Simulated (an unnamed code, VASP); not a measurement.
# Ag in VASP and in the unnamed code

```
Ag
1.0
     0.00000    1.99966    1.99966
     1.99966    0.00000    1.99966
     1.99966    1.99966    0.00000
Ag
1
Direct
  0.00000 0.00000 0.00000
```

Alike in both runs: task single point; functional LDA; k mesh 13 × 13 × 13; occupations fermi-dirac, width 1 eV; no spin polarisation.

|  | VASP | unnamed code |
| --- | --- | --- |
| version | VASP 6.6.1 | unnamed code |
| potentials or method | VASP PAW LDA potentials, release 64 (Ag), cutoff 520 eV | plane waves (420 eV) with PAW, scalar-relativistic |
| valence electrons in the cell | 11 | 19 |

|  | VASP | unnamed code | unnamed code less VASP |
| --- | --- | --- | --- |
| pressure (GPa) | 4.9 | 4.9 | -0.04 |

LDA's correlation is that of Perdew and Zunger in VASP and of Perdew and Wang (1992) in the unnamed code. VASP's potentials hold 11 valence electrons a cell and the unnamed code's 19, so a difference there can come from the potentials and not from the codes.

How long it took:

- unnamed code: 0.55 s of wall time on 2 threads of an Intel Xeon 6975P-C (Granite Rapids), started by `dft run input.yaml --threads 2 --pin off --max-ram 5120MiB --backend cpu --events-out ev --progress --plain --runs-dir out`.

Each time is that of a single run on a shared host, so it is rough. A time includes anything else that the run computed. The unnamed code was a development build.
